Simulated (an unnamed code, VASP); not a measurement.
**BN: VASP beside the unnamed code**

```
CELL_PARAMETERS angstrom
1.80481 -1.80481 0.00000
1.80481 0.00000 -1.80481
9.02407 6.31685 6.31685
ATOMIC_POSITIONS crystal
B 0.80210 0.80210 0.39580
B 0.21877 0.21877 0.22913
B 0.38543 0.38543 0.56247
B 0.55210 0.55210 0.89580
B 0.96877 0.96877 0.72913
B 0.63543 0.63543 0.06247
N 0.44793 0.44793 0.43747
N 0.86460 0.86460 0.27080
N 0.03127 0.03127 0.60413
N 0.19793 0.19793 0.93747
N 0.61460 0.61460 0.77080
N 0.28127 0.28127 0.10413
```

Alike in both runs: task single point; functional r2SCAN; k mesh 10 × 10 × 2; occupations gaussian, width 0.05 eV; no spin polarisation.

|  | VASP | unnamed code |
| --- | --- | --- |
| version | VASP 6.6.1 | unnamed code |
| potentials or method | VASP PAW PBE potentials, release 64 (B, N) | scalar-relativistic, plane waves, PAW |
| plane-wave cutoff (eV) | 520 | 500 |
| valence electrons in the cell | 48 | 48 |

|  | VASP | unnamed code | unnamed code less VASP |
| --- | --- | --- | --- |
| gap on the k mesh at the Fermi level (eV) | 3.34 | 3.34 | +0.005 |
| least direct gap on the mesh (eV) | 4.56 | 4.56 | 0.000 |
| pressure (GPa) | 2.4 | 1.3 | -1.06 |
| traceless stress, the component that is largest in VASP (GPa) | 13.14 | 13.15 | +0.009 |
| rms of the force components (eV/Å) | 0.568 | 0.572 | +0.0047 |

VASP's potentials were made for PBE, not for r2SCAN. Atom by atom the forces differ by 0.006 eV/Å (rms over components).

How long it took:

|  | VASP | unnamed code |
| --- | --- | --- |
| wall time | not given | 18 s |
| run on | 1 core | 2 threads |
| processor | AMD EPYC 7571 | Arm Neoverse V2 |
| launch command | `mpirun -np 1 vasp_std > vasp.out` | `dft run input.yaml --threads 2 --pin off --max-ram 5120MiB --backend cpu --events-out ev --progress --plain --runs-dir out` |

Each run was timed once on a host shared with other jobs, which can slow it. A run may also have computed things that aren't shown. The unnamed code was a development build.
